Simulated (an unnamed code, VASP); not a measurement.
## One calculation of W, two programs

The input INCAR:

```
ALGO     = Normal         # electronic algorithm
EDIFF    = 1E-6           # SCF threshold, eV
ENCUT    = 500            # plane-wave cutoff, eV
GGA      = PS             # functional
GGA_COMPAT= False        
ISIF     = 2              # what is computed and relaxed
ISMEAR   = -1             # smearing method
LASPH    = True           # aspherical terms in the spheres
LCHARG   = True           # write CHGCAR
LELF     = True           # ELF
LREAL    = False          # projectors in reciprocal space
LVHAR    = True         
LWAVE    = False          # write WAVECAR
NBANDS   = 21             # bands
NELM     = 120            # most SCF steps
PREC     = Accurate       # precision mode
SIGMA    = 0.0816         # smearing width, eV
```

KPOINTS

```
k-points
0
Gamma
  8 8 8
```

POSCAR

```
W
1.0
    3.1843638255      0.0000000000      0.0000000000
    0.0000000000      3.1843638255      0.0000000000
    0.0000000000      0.0000000000      3.1843638255
W
2
Direct
    0.0000000000      0.0000000000      0.0000000000
    0.5000000000      0.5000000000      0.5000000000
```

Input for the unnamed code:

```yaml
crystal:
  lattice:
    - [3.1843638255, 0.0, 0.0]
    - [0.0, 3.1843638255, 0.0]
    - [0.0, 0.0, 3.1843638255]
  atoms:
    - { symbol: W, position: [0.0, 0.0, 0.0] }
    - { symbol: W, position: [0.5, 0.5, 0.5] }
kpoints:
  mp_grid: { grid: [8, 8, 8] }
scf:
  occupations: { method: fermi_dirac, width: 0.0816 }
hamiltonian:
  xc: pbesol
  pseudopotentials: { kind: all_electron, lapw: { basis_error: 0.001 } }
output:
  forces: true
  stress: true
  eigenvalues: true
```

Alike in both runs: task single point; functional PBEsol; k mesh 8 × 8 × 8; occupations fermi-dirac, width 0.0816 eV; no spin polarisation.

|  | VASP | unnamed code |
| --- | --- | --- |
| version | VASP 6.6.1 | unnamed code |
| potentials or method | VASP PAW PBE potentials, release 64 (W_sv), cutoff 500 eV | all-electron LAPW, scalar-relativistic |

```csv
,VASP,unnamed code,unnamed code less VASP
pressure (GPa),-8.1,-8.5,-0.43
```

VASP's potentials were made for PBE, not for PBEsol. The unnamed code ran all-electron here, and VASP with PAW potentials.

Neither program's run includes spin-orbit coupling.

Run times:

|  | unnamed code | VASP |
| --- | --- | --- |
| wall time | 13 s | not given |
| run on | 1 thread | 1 core |
| processor | Intel Xeon Platinum 8488C (Sapphire Rapids) | Intel Xeon 8259CL |
| launch command | `dft run input.yaml --threads 1 --pin off --max-ram 2560MiB --backend cpu --events-out ev --progress --plain --runs-dir out` | `mpirun -np 1 vasp_std > vasp.out` |

Each run was timed once on a host shared with other jobs, which can slow it. A time includes anything else that the run computed. The unnamed code was a development build. These times show the scale of the cost.
